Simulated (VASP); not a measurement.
Runs of VASP 6.6.1 on BAs. The structure is that of space group F-43m (No. 216), or close to it. The cells are those of the table. 

| task | cell | gap on the mesh (eV) | pressure (GPa) |
| --- | --- | --- | --- |
| single point | a = 3.401 Å, angles 60.0°, 2 atoms | 1.22 | 0.6 |
| single point | a = 3.434 Å, angles 60.0°, 2 atoms | 1.25 | (b) |
| relaxation of cell and atoms | relaxed from a = 3.378 Å, angles 60.0°, 2 atoms | 1.22 | 0.0 |
| single point | a = 3.331 Å, angles 60.0°, 2 atoms | 1.15 | (a) |
| single point | a = 3.500 Å, angles 60.0°, 2 atoms | 1.30 | -9.1 |

Alike in all rows: level PBE; potentials or basis VASP PAW PBE potentials, release 64 (B, As); no spin polarisation; k mesh 14 × 14 × 14; cutoff (eV) 500.

Q: Fill in the values left out.

A: (a) 10.1; (b) -3.1.

Caveats: the cell stands under tension (at least some runs); the cell stands under pressure (at least some runs).

A k mesh can miss the band edges, and the runs leave out spin-orbit coupling on As.

Wall times with 2 atoms in the input: PBE single point (4 runs), 13 to 33 s each; PBE cell relaxation, 41 s. They ran on one MPI rank of Intel Xeon (Emerald Rapids) or Intel Xeon 8481C. Launch command: `mpirun -np 1 vasp_std > vasp.out`. This isn't a like-for-like benchmark. The hosts were shared, so the times are rough.
